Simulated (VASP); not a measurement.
Here is a VASP 6.6.1 calculation.

The input INCAR:

```
SYSTEM = Gd
ALGO = Normal ; EDIFF = 1E-7
ENCUT = 520 ; GGA = CA
ISIF = 2 ; ISMEAR = -1
LASPH = .TRUE. ; LCHARG = .FALSE.
LREAL = .FALSE. ; LWAVE = .FALSE.
NBANDS = 25 ; NELM = 100
PREC = Accurate ; SIGMA = 0.13605693000000002
```

KPOINTS

```
k-points
0
G
  9 9 9
  0 0 0
```

POSCAR

```
Gd
1.0
    0.0000000000      2.6840393532      2.6840393532
    2.6840393532      0.0000000000      2.6840393532
    2.6840393532      2.6840393532      0.0000000000
Gd
2
Direct
    0.0000000000      0.0000000000      0.0000000000
    0.2500000000      0.2500000000      0.2500000000
```

Potentials or basis: VASP PAW PBE potentials, release 64 (Gd).

Command:

```bash
$ cat potpaw_PBE.64/Gd/POTCAR > POTCAR
$ mpirun -np 1 vasp_std > vasp.out
```

**Question.** Predict the pressure.

**Answer.** 3.0 GPa.

**Question.** Estimate the band gap on the k mesh.

**Answer.** Zero (bands 18 and 19 overlap by 0.19 eV).

Caveat: the cell stands under pressure; the PAW data sets were made with another functional, which shifts forces and pressure a little; spin-orbit coupling is left out, which moves the levels of the heavy elements; the run has no spin polarisation; semilocal functionals describe open f shells poorly, which spoils levels, moments and volumes. Spin polarisation is off, so any magnetic state and its effect on volume and gap are missing.

Run time: the LDA single point behind this (2 atoms in its input) took 55 s of wall time on one MPI rank of Intel Xeon 6975P-C (Granite Rapids). The host was shared with other jobs.
